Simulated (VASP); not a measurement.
**CdSe: single point with LDA**

CdSe:

```
Cd Se
1.0
     4.34609    0.00000    0.00000
    -2.17304    3.76382    0.00000
     0.00000    0.00000    7.08984
Cd Se
2 2
Cartesian
  2.1730 1.2546 3.5446
  0.0000 2.5092 7.0895
  2.1730 1.2546 6.2100
  0.0000 2.5092 2.6651
```

```
Program             : VASP 6.6.1
Task                : single point
Functional          : LDA
Potentials or basis : VASP PAW LDA potentials, release 64 (Cd, Se)
Cutoff              : 500 eV
k mesh              : 9 × 9 × 6
Occupations         : gaussian, width 0.02 eV
Spin                : no spin polarisation
```

```json
{
 "Pressure": "-2.9 GPa",
 "Band gap on the k mesh": "0.35 eV"
}
```

Levels at points of the mesh, in eV from the valence-band top:
```tsv
k point	band 15	band 16	band 17	band 18	band 19	band 20	band 21	band 22
(0.00, 0.00, 0.00)	-0.74	-0.05	0.00	0.00	0.35	1.97	5.71	5.71
(0.00, 0.00, 0.50)	-0.39	-0.39	-0.39	-0.39	2.12	2.12	5.63	5.63
```

It took 96 s on 1 thread of Intel(R) Xeon(R) Processor (Emerald Rapids), with other jobs on the host, peak memory 0.26 GiB.

Caveat: semilocal functionals underestimate gaps, and a narrow one can read as zero.
